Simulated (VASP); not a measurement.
Runs of VASP 6.6.1 on Br. The structure is that of space group Pm-3m (No. 221), or close to it. The cells are those of the table. 

| cell | gap on the mesh (eV) | pressure (GPa) |
| --- | --- | --- |
| a = 2.986 Å, 1 atom | none | (a) |
| a = 2.748 Å, 1 atom | none | 21.1 |
| a = 2.253 Å, 1 atom | none | 229.9 |
| a = 2.861 Å, 1 atom | none | 8.1 |

Alike in all rows: task single point; level LDA; potentials or basis VASP PAW LDA potentials, release 64 (Br); no spin polarisation; k mesh 12 × 12 × 12; smearing fermi-dirac 0.1 eV.

Question: Fill in the values left out.

Answer: (a) 0.1.

Caveats: an odd number of electrons without spin polarisation forces a metal; a magnetic or distorted state may lie lower; the cell stands under pressure (at least some runs).

A k mesh can miss the band edges, and the runs leave out spin-orbit coupling on Br.

A gap of «none» marks levels without a gap at the run's occupations.

Timing: 4 timed runs behind this (LDA single point) took 3.2 to 14 s of wall time each, on one MPI rank of Intel Xeon 8481C. Launch command: `mpirun -np 1 vasp_std > vasp.out`. The hosts were shared with other jobs.
